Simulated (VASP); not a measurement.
# TaAs (I4_1md) in VASP: relaxation of cell and atoms with PBEsol

Aim: the relaxation of cell and atoms of TaAs with PBEsol.

All numbers are computed with VASP 6.6.1; they aren't measurements. Logs are shortened: lines on timing, memory, paths and dates and some standing lists are left out, and cuts for length are marked.

## (1) The cell of the first run

Symmetry: I4_1md, No. 109, tetragonal system. Conventional cell: a = 3.426 Å, b = 3.426 Å, c = 11.616 Å, α = 90.00°, β = 90.00°, γ = 90.00°. Within 3.5 Å of Ta (site symmetry 2mm) lie 6 As at 2.59 to 2.60 Å and 8 Ta at 3.37 to 3.43 Å. As (site symmetry 2mm) has 6 Ta at 2.59 to 2.60 Å and 8 As at 3.37 to 3.43 Å within 3.5 Å.

## (2) Relaxation of cell and atoms, PBEsol

The input, INCAR:

```
ALGO = Normal ; EDIFF = 1E-7
EDIFFG = -0.01 ; ENCUT = 500
GGA = PS ; GGA_COMPAT = F
IBRION = 2 ; ISIF = 3
ISMEAR = 0 ; LASPH = T
LCHARG = F ; LREAL = F
LWAVE = F ; NELM = 120
NELMIN = 4 ; NSW = 80
PREC = Accurate ; SIGMA = 0.1
```

The input, KPOINTS:

```
k-points
0
Gamma
  18 18 18
```

The input, POSCAR:

```
TaAs
1.0
   -1.7127947620      1.7127947620      5.8080722614
    1.7127947620     -1.7127947620      5.8080722614
    1.7127947620      1.7127947620     -5.8080722614
Ta As
2 2
Direct
    0.7490970837      0.7490970837      0.0000000000
    0.4990970837     -0.0009029163      0.5000000000
    0.1669029163      0.1669029163      0.0000000000
    0.9169029163      0.4169029163      0.5000000000
```

Potentials or basis: VASP PAW PBE potentials, release 64 (Ta_pv, As).

The run is started by

```
> cat potpaw_PBE.64/Ta_pv/POTCAR potpaw_PBE.64/As/POTCAR > POTCAR
> mpirun -np 1 vasp_std > vasp.out
```

OUTCAR:

```text
EDIFF = 1E-7
   EDIFFG = -0.01
   ENCUT = 500
   GGA = PS
   IBRION = 2
   ISIF = 3
   ISMEAR = 0
   LASPH = T
   LREAL = F
   NELM = 120
   NELMIN = 4
   NSW = 80
   PREC = Accurate

 ion  position               nearest neighbor table
   1  0.749  0.749  0.000-   4 2.59   4 2.59   3 2.60   3 2.60   3 2.60   3 2.60   2 3.37   2 3.37
                             2 3.37   2 3.37
   2  0.499  0.999  0.500-   3 2.59   3 2.59   4 2.60   4 2.60   4 2.60   4 2.60   1 3.37   1 3.37
                             1 3.37   1 3.37
   3  0.167  0.167  0.000-   2 2.59   2 2.59   1 2.60   1 2.60   1 2.60   1 2.60
   4  0.917  0.417  0.500-   1 2.59   1 2.59   2 2.60   2 2.60   2 2.60   2 2.60

  LATTYP: Found a body centered tetragonal cell.
 ALAT       =     3.4255895240
 C/A-ratio  =     3.3909913728

  Lattice vectors:

 A1 = (  -1.7127947620,   1.7127947620,   5.8080722614)
 A2 = (   1.7127947620,  -1.7127947620,   5.8080722614)
 A3 = (   1.7127947620,   1.7127947620,  -5.8080722614)

Analysis of symmetry for initial positions (statically):
=====================================================================
 Subroutine PRICEL returns:
 Original cell was already a primitive cell.

 Routine SETGRP: Setting up the symmetry group for a
 body centered tetragonal supercell.

 Subroutine GETGRP returns: Found  8 space group operations
 (whereof  4 operations were pure point group operations)
 out of a pool of 16 trial point group operations.

The static configuration has the point symmetry C_2v.
 The point group associated with its full space group is C_4v.

Analysis of symmetry for dynamics (positions and initial velocities):
=====================================================================
 Subroutine PRICEL returns:
 Original cell was already a primitive cell.

 Routine SETGRP: Setting up the symmetry group for a
 body centered tetragonal supercell.

 Subroutine GETGRP returns: Found  8 space group operations
 (whereof  4 operations were pure point group operations)
 out of a pool of 16 trial point group operations.

The dynamic configuration has the point symmetry C_2v.
 The point group associated with its full space group is C_4v.

 Subroutine INISYM returns: Found  8 space group operations
 (whereof  4 operations are pure point group operations),
 and found     1 'primitive' translations

----------------------------------------------------------------------------------------

                                     Primitive cell

  volume of cell :      68.1558
[... 103 lines left out ...]
   PSTRESS=    0.0 pullay stress
   NELECT =      32.0000    total number of electrons
   NUPDOWN=      -1.0000    fix difference up-down
   EMIN   =  10.00;   EMAX   =-10.00  energy-range for DOS
   EFERMI =   0.00;   METHOD = LEGACY
   ISMEAR =     0;   SIGMA  =   0.10  broadening in eV -4-tet -1-fermi 0-gaus
   EFERMI_NEDOS =   21; number of points for ismear=-14 and -15
   IALGO  =     38    algorithm
   IMIX   =      4    mixing-type and parameters
     AMIX     =   0.40;   BMIX     =  1.00
     AMIX_MAG =   1.60;   BMIX_MAG =  1.00
  volume/ion in A,a.u.               =      17.04       114.98
  Fermi-wavevector in a.u.,A,eV,Ry     =   1.272401  2.404489 22.027884  1.619004
  Thomas-Fermi vector in A             =   2.405281
   LORBIT       =      0    0 simple, 1 ext, 2 COOP (PROOUT), +10 PAW based schemes
   GGA     = PS    functional components
   LHFCALC =     F    Hartree Fock is set to
   AEXX    =    0.0000 exact exchange contribution
   IVDW    =     0    specifies the selected vdW correction
   LEPSILON=     F    determine dielectric tensor
   LRPA    =     F    only Hartree local field effects (RPA)
 conjugate gradient relaxation of ions
 non-spin polarized calculation
 Gauss-broadening in eV      SIGMA  =   0.10
  energy-cutoff  :      500.00
  volume of cell :       68.16
 maximum number of plane-waves:      1752
 NGX is ok and might be reduce to    48
   NGX = 23   NGY = 23   NGZ = 23

--------------------------------------- Ionic step        1  -------------------------------------------

 number of electron      32.0000001 magnetization

 Free energy of the ion-electron system (eV)
  ---------------------------------------------------
  ext. energy  EPLUGINS =         0.00000000
  ---------------------------------------------------
  free energy    TOTEN  =       -37.73039970 eV

  energy without entropy =      -37.72874810  energy(sigma->0) =      -37.72957390

------------------------ aborting loop because EDIFF is reached ----------------------------------------

  FORCE on cell =-STRESS in cart. coord.  units (eV):
  Direction    XX          YY          ZZ          XY          YZ          ZX
  --------------------------------------------------------------------------------------
  -------------------------------------------------------------------------------------
  Total        0.3249859      0.3249859      0.0194735      0.0000000      0.0000000      0.0000000
  in kB        7.6396321      7.6396321      0.4577756      0.0000000      0.0000000      0.0000000
  external PRESSURE =       5.2456800 kB  Pullay stress =       0.0000000 kB
[... 177 lines left out ...]
--------------------------------------- Ionic step        6  -------------------------------------------

 number of electron      32.0000001 magnetization

 Free energy of the ion-electron system (eV)
  ---------------------------------------------------
  ext. energy  EPLUGINS =         0.00000000
  ---------------------------------------------------
  free energy    TOTEN  =       -37.73108107 eV

  energy without entropy =      -37.72940806  energy(sigma->0) =      -37.73024456

 E-fermi :   6.9891     XC(G=0): -12.1028

 val. band max:        6.9844107440   @ k =  -0.3333   0.4444   0.3333
 cond. band min:       6.9895172739   @ k =  -0.1111  -0.4444   0.1111
 fundamental gap:      0.0051065299
 Fermi energy:         6.9891169852

 k-point     1 :       0.0000    0.0000    0.0000
  band No.  band energies     occupation
      1     -27.8951      2.00000
      2     -27.8477      2.00000
      3     -27.8477      2.00000
      4     -27.6913      2.00000
      5     -27.6913      2.00000
      6     -27.6307      2.00000
[... 541 lines left out ...]
     19       8.7352      0.00000
     20       9.5231      0.00000

 [... further k-points ...]

------------------------ aborting loop because EDIFF is reached ----------------------------------------

  FORCE on cell =-STRESS in cart. coord.  units (eV):
  Direction    XX          YY          ZZ          XY          YZ          ZX
  --------------------------------------------------------------------------------------
  -------------------------------------------------------------------------------------
  Total       -0.0056319     -0.0056319     -0.0091512      0.0000000      0.0000000      0.0000000
  in kB       -0.1320808     -0.1320808     -0.2146159      0.0000000      0.0000000      0.0000000
  external PRESSURE =      -0.1595925 kB  Pullay stress =       0.0000000 kB
[... 19 lines left out ...]
  FREE ENERGIE OF THE ION-ELECTRON SYSTEM (eV)
  ---------------------------------------------------
  free  energy   TOTEN  =       -37.7310810668 eV

  energy  without entropy=      -37.7294080599  energy(sigma->0) =      -37.73024456

 reached required accuracy - stopping structural energy minimisation
```

Run time: 34 min. Hardware: 1 thread of Intel Xeon 6975P-C (Granite Rapids), shared host; peak memory 0.82 GiB.

What came out:

| Item | Value |
| --- | --- |
| Free energy | -37.7311 eV |
| Relaxed volume | 17.08 Å³/atom |
| Relaxed cell | a = 6.284 Å, b = 6.284 Å, c = 6.284 Å, α = 148.30°, β = 148.30°, γ = 45.45° |
| Space group after relaxing (to 0.1 Å) | I4_1md (No. 109) |
| Energy gained by relaxing | 0.2 meV/atom |
| Ionic steps | 6 |
| Pressure after relaxing | 0.0 GPa |
| Band gap on the k mesh | zero (bands 16 and 17 overlap by 0.04 eV) |

The path:
| step | energy change (eV) | largest force (eV/Å) | pressure (GPa) | volume (Å³) |
| --- | --- | --- | --- | --- |
| 1 | 0.0000 | 0.0030 | 0.52 | 68.16 |
| 2 | 0.0007 | 0.0215 | -1.09 | 68.71 |
| 3 | -0.0005 | 0.0104 | -0.11 | 68.37 |
| 4 | -0.0007 | 0.0147 | -0.01 | 68.32 |
| 5 | -0.0007 | 0.0158 | 0.02 | 68.31 |
| 6 | -0.0007 | 0.0019 | -0.02 | 68.32 |

Final structure:
```xyz
4
Lattice="-1.7165 1.7165 5.7965 1.7165 -1.7165 5.7965 1.7165 1.7165 -5.7965" Properties=species:S:1:pos:R:3 pbc="T T T"
Ta    1.7165    1.7165    2.8864
Ta    1.7165    0.0000    5.7846
As    0.0000    0.0000    1.9363
As    0.0000    1.7165    4.8346
```

Levels at points of the mesh, in eV from the Fermi level:
| k point | band 14 | band 15 | band 16 | band 17 | band 18 | band 19 |
| --- | --- | --- | --- | --- | --- | --- |
| (0.00, 0.00, 0.00) | -1.95 | -1.64 | -1.64 | 0.90 | 1.60 | 2.42 |
| (0.50, 0.00, 0.00) | -2.30 | -1.58 | -0.21 | 0.12 | 1.42 | 2.32 |
| (0.50, 0.50, 0.00) | -3.19 | -1.14 | -1.14 | 2.84 | 2.84 | 3.15 |
| (0.50, 0.50, 0.50) | -2.87 | -0.92 | -0.92 | 1.23 | 1.23 | 2.38 |

Caveat: the PAW data sets were made with another functional, which shifts forces and pressure a little; spin-orbit coupling is left out, which moves the levels of the heavy elements.
